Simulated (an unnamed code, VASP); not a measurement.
## One calculation of Zr, two programs

The input INCAR:

```
PREC = Accurate
ENCUT = 520
EDIFF = 1E-8
ISMEAR = -1
SIGMA = 0.03
LREAL = False
LASPH = True
NELM = 80
ALGO = Normal
ISIF = 2
LWAVE = False
LCHARG = False
LEFG = True
NBANDS = 12
```

File KPOINTS:

```
Automatic mesh
0
Gamma
  16 16 16
```

POSCAR

```
Zr
1.0
   -1.8462000000      1.8100000000      1.8100000000
    1.8100000000     -1.8462000000      1.8100000000
    1.8100000000      1.8100000000     -1.8462000000
Zr
1
Direct
    0.0000000000      0.0000000000      0.0000000000
```

Input for the unnamed code:

```yaml
crystal:
  lattice:
    - [-1.8462, 1.81, 1.81]
    - [1.81, -1.8462, 1.81]
    - [1.81, 1.81, -1.8462]
  atoms:
    - { symbol: Zr, position: [0.0, 0.0, 0.0] }
kpoints:
  mp_grid: { grid: [16, 16, 16] }
scf:
  occupations: { method: fermi_dirac, width: 0.03 }
hamiltonian:
  xc: lda
  pseudopotentials: { kind: all_electron, datasets: crystal }
output:
  forces: true
  stress: true
  eigenvalues: true
  efg: { contact_densities: true }
```

Change from the starting cell: equal xy, yz and zx shear strains of -2 %, crystal datasets.

Alike in both runs: task electric field gradients; functional LDA; k mesh 16 × 16 × 16; occupations fermi-dirac, width 0.03 eV; no spin polarisation.

|  | VASP | unnamed code |
| --- | --- | --- |
| version | VASP 6.6.1 | unnamed code |
| potentials or method | VASP PAW LDA potentials, release 64 (Zr_sv), cutoff 520 eV | all-electron PAW with datasets made for the crystal, scalar-relativistic |

```csv
,VASP,unnamed code,unnamed code less VASP
pressure (GPa),-9.4,-9.5,-0.05
"traceless stress, the component that is largest in VASP (GPa)",0.38,0.38,0.000
size of Vzz on the site where it differs most (V/Å²),22.8,21.2,-1.62
```

LDA's correlation is that of Perdew and Zunger in VASP and of Perdew and Wang (1992) in the unnamed code. The unnamed code ran all-electron here, and VASP with PAW potentials.

Cost of the runs:

|  | unnamed code | VASP |
| --- | --- | --- |
| wall time | 15 s | not given |
| run on | 1 thread | 1 core |
| processor | Arm Neoverse V2 | Intel Xeon 6975P-C (Granite Rapids) |
| launch command | `dft run input.yaml --threads 1 --pin off --max-ram 3072MiB --backend cpu --events-out ev --progress --plain --runs-dir out` | `mpirun -np 1 vasp_std > vasp.out` |

Each run was timed once on a host shared with other jobs, which can slow it. A time includes anything else that the run computed. The unnamed code was a development build. These times show the scale of the cost.
